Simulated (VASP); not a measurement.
# Mg9Zn7Si16P32 (P1) in VASP: notebook

Aim: see how the results for Mg9Zn7Si16P32 move with the level of theory and the settings. Levels: HSE06, PBEsol. Tasks: single point.

All numbers are computed with VASP 6.6.1; they aren't measurements. Logs are shortened: lines on timing, memory, paths and dates and some standing lists are left out, and cuts for length are marked.

**1. The cell of the first run**

The typed cell holds 64 atoms: a = 11.069 Å, b = 11.070 Å, c = 10.366 Å, α = 90.00°, β = 90.00°, γ = 90.00°.

**2. Single point, HSE06**

Contents of POSCAR:

```
Mg9Zn7Si16P32
1.0
   11.0692160000     -0.0000620000     -0.0000140000
   -0.0000620000     11.0697170000     -0.0000140000
   -0.0000130000     -0.0000130000     10.3660520000
Mg Zn Si P
9 7 16 32
Direct
    0.0000450000      0.9998820000      0.0000060000
    0.0004830000      0.4980380000      0.0013250000
    0.5007070000      0.0026370000      0.9993620000
    0.9988700000      0.2489800000      0.2513410000
    0.5024810000      0.7493420000      0.2505590000
    0.7511170000      0.9996390000      0.7474480000
    0.7485100000      0.4992190000      0.7496690000
    0.2489140000      0.2485900000      0.4990960000
    0.7496570000      0.2507530000      0.4988560000
    0.4977670000      0.4998260000      0.0002180000
    0.9998300000      0.7500140000      0.2508630000
    0.5004910000      0.2516660000      0.2520380000
    0.2511250000      0.9988220000      0.7506230000
    0.2507550000      0.5013910000      0.7498620000
    0.2491500000      0.7520910000      0.5007100000
    0.7513980000      0.7494250000      0.5020020000
    0.0037310000      0.9913140000      0.5004170000
    0.0040080000      0.5081100000      0.4986020000
    0.4984170000      0.9978060000      0.5011980000
    0.4967450000      0.5053840000      0.5000040000
    0.2520670000      0.9976970000      0.2477870000
    0.2523350000      0.5043190000      0.2496150000
    0.7507310000      0.9972740000      0.2541190000
    0.7471210000      0.5040920000      0.2509040000
    0.2559610000      0.2532430000      0.9999200000
    0.2514750000      0.7474070000      0.9979350000
    0.7447590000      0.2533370000      0.0032580000
    0.7504220000      0.7476410000      0.9977440000
    0.0060720000      0.2508420000      0.7498090000
    0.0072280000      0.7496800000      0.7483580000
    0.4938940000      0.2533080000      0.7497560000
    0.4952630000      0.7486390000      0.7484210000
    0.1470600000      0.1279990000      0.1253830000
    0.1392050000      0.6298680000      0.1284740000
    0.6400420000      0.1283480000      0.1341890000
    0.6381520000      0.6197690000      0.1167860000
    0.1110870000      0.1149770000      0.6301070000
    0.1208040000      0.6260690000      0.6250990000
    0.6018900000      0.1267750000      0.6259760000
    0.6096080000      0.6315370000      0.6193510000
    0.3685160000      0.3772960000      0.1272330000
    0.3583340000      0.8731070000      0.1220900000
    0.8533930000      0.3759810000      0.1286270000
    0.8583560000      0.8687660000      0.1289900000
    0.3804410000      0.1079350000      0.3687220000
    0.3690720000      0.6153070000      0.3801730000
    0.8783230000      0.1015310000      0.3785930000
    0.8732850000      0.6188630000      0.3755030000
    0.1245030000      0.3976930000      0.3721210000
    0.1275680000      0.8818140000      0.3724540000
    0.6181120000      0.3937640000      0.3726880000
    0.6305570000      0.8876180000      0.3844240000
    0.1331280000      0.3622840000      0.8710550000
    0.1325340000      0.8610440000      0.8705780000
    0.6154340000      0.3606950000      0.8799840000
    0.6230560000      0.8547180000      0.8735980000
    0.3871650000      0.3831790000      0.6280140000
    0.3807460000      0.8751380000      0.6252100000
    0.9003300000      0.3772120000      0.6228500000
    0.8920690000      0.8659320000      0.6214610000
    0.3694960000      0.1390650000      0.8690990000
    0.3746690000      0.6306870000      0.8747780000
    0.8738890000      0.1500420000      0.8762160000
    0.8794850000      0.6442830000      0.8732770000
```

Contents of INCAR.step1:

```
PREC = Accurate ; ENCUT = 520
EDIFF = 1E-5 ; ISMEAR = -1
SIGMA = 0.05 ; LREAL = Auto
LASPH = True ; NELM = 100
ALGO = Normal ; ISIF = 2
LWAVE = True ; LCHARG = False
GGA = PE ; NBANDS = 201
LUSENCCL = False
```

Contents of INCAR.step2:

```
PREC = Accurate ; ENCUT = 520
EDIFF = 1E-7 ; ISMEAR = -1
SIGMA = 0.05 ; LREAL = Auto
LASPH = True ; NELM = 100
ALGO = Normal ; ISIF = 2
LWAVE = False ; LCHARG = False
GGA = PE ; LHFCALC = True
HFSCREEN = 0.2079 ; PRECFOCK = Fast
ISTART = 1 ; NBANDS = 201
LUSENCCL = False
```

Contents of KPOINTS:

```
Automatic mesh
0
Gamma
  1 1 1
```

Potentials or basis: VASP PAW PBE potentials, release 64 (Mg, Zn, Si, P).

Command:

```console
> cat potpaw_PBE.64/Mg/POTCAR potpaw_PBE.64/Zn/POTCAR potpaw_PBE.64/Si/POTCAR potpaw_PBE.64/P/POTCAR > POTCAR
> cp INCAR.step1 INCAR
> mpirun -np 1 vasp_gam > vasp.out
> cp INCAR.step2 INCAR
> mpirun -np 1 vasp_gam > vasp.out
```

OUTCAR:

```text
PREC = Accurate
   ENCUT = 520
   EDIFF = 1E-7
   ISMEAR = -1
   LREAL = Auto
   LASPH = True
   NELM = 100
   ISIF = 2
   GGA = PE
   LHFCALC = True
   HFSCREEN = 0.2079
   PRECFOCK = Fast
   ISTART = 1

 ion  position               nearest neighbor table
   1  0.000  1.000  0.000-  54 2.51  33 2.52  44 2.52  63 2.52
   2  0.000  0.498  0.001-  64 2.49  43 2.49  34 2.49  53 2.50
   3  0.501  0.003  0.999-  42 2.48  61 2.49  56 2.49  35 2.50
   4  0.999  0.249  0.251-  47 2.49  43 2.49  33 2.49  49 2.49
   5  0.502  0.749  0.251-  46 2.49  42 2.49  36 2.50  52 2.51
   6  0.751  1.000  0.747-  56 2.51  39 2.51  60 2.52  63 2.53
[... 56 lines left out ...]
  63  0.874  0.150  0.876-  27 2.25  29 2.26   1 2.52   6 2.53
  64  0.879  0.644  0.873-  28 2.24  30 2.24   2 2.49   7 2.51

  LATTYP: Found a simple orthorhombic cell.
 ALAT       =    10.3660520000
 B/A-ratio  =     1.0678333468
 C/A-ratio  =     1.0678816776

  Lattice vectors:

 A1 = (  -0.0000130000,  -0.0000130000,  10.3660520000)
 A2 = (  11.0692160000,  -0.0000620000,  -0.0000140000)
 A3 = (  -0.0000620000,  11.0697170000,  -0.0000140000)

Analysis of symmetry for initial positions (statically):
=====================================================================
 Subroutine PRICEL returns:
 Original cell was already a primitive cell.

 Routine SETGRP: Setting up the symmetry group for a
 simple orthorhombic supercell.

 Subroutine GETGRP returns: Found  1 space group operations
 (whereof  1 operations were pure point group operations)
 out of a pool of  8 trial point group operations.

The static configuration has the point symmetry C_1 .

Analysis of symmetry for dynamics (positions and initial velocities):
=====================================================================
 Subroutine PRICEL returns:
 Original cell was already a primitive cell.

 Routine SETGRP: Setting up the symmetry group for a
 simple orthorhombic supercell.

 Subroutine GETGRP returns: Found  1 space group operations
 (whereof  1 operations were pure point group operations)
 out of a pool of  8 trial point group operations.

The dynamic configuration has the point symmetry C_1 .

 Subroutine INISYM returns: Found  1 space group operations
 (whereof  1 operations are pure point group operations),
 and found     1 'primitive' translations

----------------------------------------------------------------------------------------

                                     Primitive cell

  volume of cell :    1270.1844

  direct lattice vectors                    reciprocal lattice vectors
    11.069216000 -0.000062000 -0.000014000     0.090340635  0.000000506  0.000000113
    -0.000062000 11.069717000 -0.000014000     0.000000506  0.090336546  0.000000113
    -0.000013000 -0.000013000 10.366052000     0.000000122  0.000000122  0.096468742

  length of vectors
    11.069216000 11.069717000 10.366052000     0.090340635  0.090336546  0.096468742

  position of ions in fractional coordinates (direct lattice)
     0.000045000  0.999882000  0.000006000
     0.000483000  0.498038000  0.001325000
     0.500707000  0.002637000  0.999362000
     0.998870000  0.248980000  0.251341000
     0.502481000  0.749342000  0.250559000
     0.751117000  0.999639000  0.747448000
[... 56 lines left out ...]
     0.873889000  0.150042000  0.876216000
     0.879485000  0.644283000  0.873277000

  ion indices of the primitive-cell ions
   primitive index   ion index
                 1           1
                 2           2
                 3           3
                 4           4
                 5           5
                 6           6
[... 56 lines left out ...]
                63          63
                64          64

----------------------------------------------------------------------------------------

 KPOINTS: Automatic mesh

Automatic generation of k-mesh.
 Grid dimensions read from file:
 generate k-points for:    1    1    1

 Generating k-lattice:

  Cartesian coordinates                     Fractional coordinates (reciprocal lattice)
     0.090340635  0.000000506  0.000000113     1.000000000 -0.000000000  0.000000000
     0.000000506  0.090336546  0.000000113    -0.000000000  1.000000000  0.000000000
     0.000000122  0.000000122  0.096468742     0.000000000  0.000000000  1.000000000

  Length of vectors
     0.090340635  0.090336546  0.096468742

  Shift w.r.t. Gamma in fractional coordinates (k-lattice)
     0.000000000  0.000000000  0.000000000

 Subroutine IBZKPT returns following result:
 ===========================================

 Found      1 irreducible k-points:

 Following reciprocal coordinates:
            Coordinates               Weight
  0.000000  0.000000  0.000000      1.000000
   k-points           NKPTS =      1   k-points in BZ     NKDIM =      1   number of bands    NBANDS=    201
   number of dos      NEDOS =    301   number of ions     NIONS =     64
   total plane-waves  NPLWV = 564480
   dimension x,y,z NGX =    84 NGY =   84 NGZ =   80
   dimension x,y,z NGXF=   168 NGYF=  168 NGZF=  160
   ions per type =               9   7  16  32
   NGX,Y,Z   is equivalent  to a cutoff of  12.62, 12.62, 12.83 a.u.
   NGXF,Y,Z  is equivalent  to a cutoff of  25.23, 25.23, 25.66 a.u.
 SYSTEM =  unknown system
   PREC   = accura    normal or accurate (medium, high low for compatibility)
   ISTART =      1    job   : 0-new  1-cont  2-samecut
   ICHARG =      0    charge: 1-file 2-atom 10-const
   ISPIN  =      1    spin polarized calculation?
   LNONCOLLINEAR =      F non collinear calculations
   LSORBIT =      F    spin-orbit coupling
   LASPH  =      T    aspherical Exc in radial PAW
   ENCUT  =  520.0 eV  38.22 Ry    6.18 a.u.  20.58 20.58 19.27*2*pi/ulx,y,z
   NELM   =    100;   NELMIN=  2; NELMDL=  0     # of ELM steps
   EDIFF  = 0.1E-06   stopping-criterion for ELM
   LREAL  =      T    real-space projection
   EDIFFG = 0.1E-05   stopping-criterion for IOM
   NSW    =      0    number of steps for IOM
   IBRION =     -1    ionic relax: 0-MD 1-quasi-New 2-CG
   NFREE  =      0    steps in history (QN), initial steepest desc. (CG)
   ISIF   =      2    stress and relaxation
   ISYM   =      3    0-nonsym 1-usesym 2-fastsym
   POTIM  = 0.5000    time-step for ionic-motion
   TEBEG  =    0.0;   TEEND  =   0.0 temperature during run
   PSTRESS=    0.0 pullay stress
   NELECT =     326.0000    total number of electrons
   NUPDOWN=      -1.0000    fix difference up-down
   EMIN   =  10.00;   EMAX   =-10.00  energy-range for DOS
   EFERMI =   0.00;   METHOD = LEGACY
   ISMEAR =    -1;   SIGMA  =   0.05  broadening in eV -4-tet -1-fermi 0-gaus
   EFERMI_NEDOS =   21; number of points for ismear=-14 and -15
   IALGO  =     38    algorithm
   IMIX   =      1    mixing-type and parameters
     AMIX     =   0.40;   BMIX     =  1.00
     AMIX_MAG =   1.60;   BMIX_MAG =  1.00
  volume/ion in A,a.u.               =      19.85       133.93
  Fermi-wavevector in a.u.,A,eV,Ry     =   1.040379  1.966032 14.726803  1.082389
  Thomas-Fermi vector in A             =   2.174953
   LORBIT       =      0    0 simple, 1 ext, 2 COOP (PROOUT), +10 PAW based schemes
   GGA     = PE    functional components
   LHFCALC =     T    Hartree Fock is set to
   PRECFOCK=fast      Normal, Fast or Accurate (Low or Medium for compatibility)
   ENCUT4O =  -1.0   cutoff for four orbital integrals eV
   NKREDX  =     1    reduce k-point grid by
   NKREDY  =     1    reduce k-point grid by
   NKREDZ  =     1    reduce k-point grid by
   AEXX    =    0.2500 exact exchange contribution
   HFSCREEN=    0.2079 screening length (either q_TF or 0.3 A-1)
   HFSCREENC=   0.2079 screening length for correlation (either q_TF or 0.3 A-1)
   ENCUTFOCK=  -1.0 apply spherical cutoff to Coloumb kernel
   IVDW    =     0    specifies the selected vdW correction
   LEPSILON=     F    determine dielectric tensor
   LRPA    =     F    only Hartree local field effects (RPA)
 non-spin polarized calculation
  energy-cutoff  :      520.00
  volume of cell :     1270.18
 maximum number of plane-waves:     17080
 NGX is ok and might be reduce to    84
  NGX = 42; NGY = 42; NGZ = 40

 number of electron     325.9999985 magnetization

 Free energy of the ion-electron system (eV)
  ---------------------------------------------------
  ext. energy  EPLUGINS =         0.00000000
  ---------------------------------------------------
  free energy    TOTEN  =      -354.49904094 eV

  energy without entropy =     -354.49904093  energy(sigma->0) =     -354.49904093

 E-fermi :   4.7999     XC(G=0):  -7.8149

 val. band max:        3.8032072918   @ k =   0.0000   0.0000   0.0000
 cond. band min:       5.7956973813   @ k =   0.0000   0.0000   0.0000
 fundamental gap:      1.9924900895
 Fermi energy:         4.7998631771

 k-point     1 :       0.0000    0.0000    0.0000
  band No.  band energies     occupation
      1     -10.1448      2.00000
      2      -9.4469      2.00000
      3      -9.4139      2.00000
      4      -9.4107      2.00000
      5      -9.3835      2.00000
      6      -9.0722      2.00000
[... 167 lines left out ...]
    174       6.8692      0.00000
    175       6.8920      0.00000
 [bands above 175 left out]

------------------------ aborting loop because EDIFF is reached ----------------------------------------

  FORCE on cell =-STRESS in cart. coord.  units (eV):
  Direction    XX          YY          ZZ          XY          YZ          ZX
  --------------------------------------------------------------------------------------
  -------------------------------------------------------------------------------------
  Total        7.3044450      7.2248753      5.1256243     -0.0722959      0.2751679     -0.0675327
  in kB        9.2136358      9.1132687      6.4653284     -0.0911921      0.3470896     -0.0851840
  external PRESSURE =       8.2640776 kB  Pullay stress =       0.0000000 kB

 VOLUME and BASIS-vectors are now :
 -----------------------------------------------------------------------------
  energy-cutoff  :      520.00
  volume of cell :     1270.18
      direct lattice vectors                 reciprocal lattice vectors
    11.069216000 -0.000062000 -0.000014000     0.090340635  0.000000506  0.000000113
    -0.000062000 11.069717000 -0.000014000     0.000000506  0.090336546  0.000000113
    -0.000013000 -0.000013000 10.366052000     0.000000122  0.000000122  0.096468742

 POSITION                                       TOTAL-FORCE (eV/Angst)
 -----------------------------------------------------------------------------------
      0.00044     11.06841      0.00005         0.040546      0.031900      0.016818
      0.00532      5.51314      0.01373         0.030062      0.044735      0.002070
      5.54242      0.02915     10.35943         0.015509      0.005218      0.007385
     11.05669      2.75607      2.60540         0.040653      0.030874      0.007391
      5.56202      8.29497      2.59729         0.008645      0.033909      0.011806
      8.31420     11.06566      7.74806         0.020043      0.019098      0.015101
[... 56 lines left out ...]
      9.67325      1.66086      9.08289         0.002871      0.130920     -0.050564
      9.73516      7.13196      9.05241        -0.029452      0.130062     -0.010419
 -----------------------------------------------------------------------------------
    total drift:                               -0.001991      0.002883      0.003253

  FREE ENERGIE OF THE ION-ELECTRON SYSTEM (eV)
  ---------------------------------------------------
  free  energy   TOTEN  =      -354.4990409356 eV

  energy  without entropy=     -354.4990409261  energy(sigma->0) =     -354.49904093
```

It took 9.3 min on 1 × NVIDIA H100 80GB with 1 thread of Intel Xeon Platinum 8481C at 2.70GHz (Sapphire Rapids), shared host; peak memory 1.7 GiB.

Results:

* Free energy: -354.4990 eV
* Pressure: 0.8 GPa
* Largest force: 0.504 eV/Å
* Band gap on the k mesh: 1.99 eV

Forces in eV/Å, atoms in the order of the input:
```
Mg   0.041  0.032  0.017
Mg   0.030  0.045  0.002
Mg   0.016  0.005  0.007
Mg   0.041  0.031  0.007
Mg   0.009  0.034  0.012
Mg   0.020  0.019  0.015
Mg   0.042  0.045  0.019
Mg   0.035  0.038  0.016
Mg   0.024  0.036  0.018
Zn   0.003  0.003 -0.013
Zn  -0.003 -0.013 -0.037
Zn  -0.013  0.007 -0.018
Zn   0.002  0.006 -0.006
Zn  -0.018  0.001 -0.029
Zn   0.004 -0.014 -0.022
Zn   0.003 -0.015 -0.007
Si  -0.075 -0.026  0.001
Si  -0.038 -0.088  0.000
Si  -0.084 -0.012  0.025
Si  -0.033 -0.037 -0.006
Si  -0.037 -0.052  0.003
Si  -0.050 -0.045  0.001
Si  -0.014 -0.064  0.021
Si  -0.049 -0.079  0.002
Si  -0.084 -0.049 -0.011
Si  -0.050 -0.019  0.006
Si  -0.023 -0.011  0.013
Si  -0.077 -0.056 -0.005
Si  -0.051 -0.024 -0.003
Si  -0.037 -0.046 -0.005
Si  -0.042 -0.077  0.013
Si  -0.002 -0.069  0.021
P    0.130 -0.023 -0.014
P    0.325 -0.133 -0.105
P    0.297 -0.092 -0.130
P    0.356  0.143  0.089
P   -0.294  0.159 -0.097
P   -0.439  0.064  0.027
P   -0.157  0.021 -0.003
P   -0.316 -0.079  0.117
P   -0.412  0.041  0.017
P   -0.147  0.048  0.005
P   -0.148  0.010  0.002
P   -0.306  0.176 -0.080
P   -0.063 -0.341  0.120
P    0.171 -0.311 -0.091
P    0.024 -0.149 -0.011
P    0.025 -0.416  0.001
P   -0.020  0.156 -0.026
P    0.009  0.503 -0.013
P    0.135  0.320  0.117
P   -0.103  0.316 -0.140
P   -0.082 -0.319  0.126
P   -0.086 -0.302  0.122
P    0.160 -0.300 -0.103
P    0.030 -0.160 -0.004
P    0.309 -0.125 -0.123
P    0.500  0.035  0.014
P    0.142 -0.019 -0.041
P    0.337  0.140  0.118
P    0.151  0.365  0.083
P    0.008  0.503  0.028
P    0.003  0.131 -0.051
P   -0.029  0.130 -0.010
```

Levels at points of the mesh, in eV from the valence-band top:
| k point | band 160 | band 161 | band 162 | band 163 | band 164 | band 165 | band 166 | band 167 |
| --- | --- | --- | --- | --- | --- | --- | --- | --- |
| (0.00, 0.00, 0.00) | -0.39 | -0.21 | -0.20 | 0.00 | 1.99 | 2.44 | 2.44 | 2.63 |

Caveat: the k points lie up to 0.61 Å⁻¹ apart; the PAW data sets were made with another functional, which shifts forces and pressure a little. A k mesh can miss the band edges.

[end of part 1 of 2]
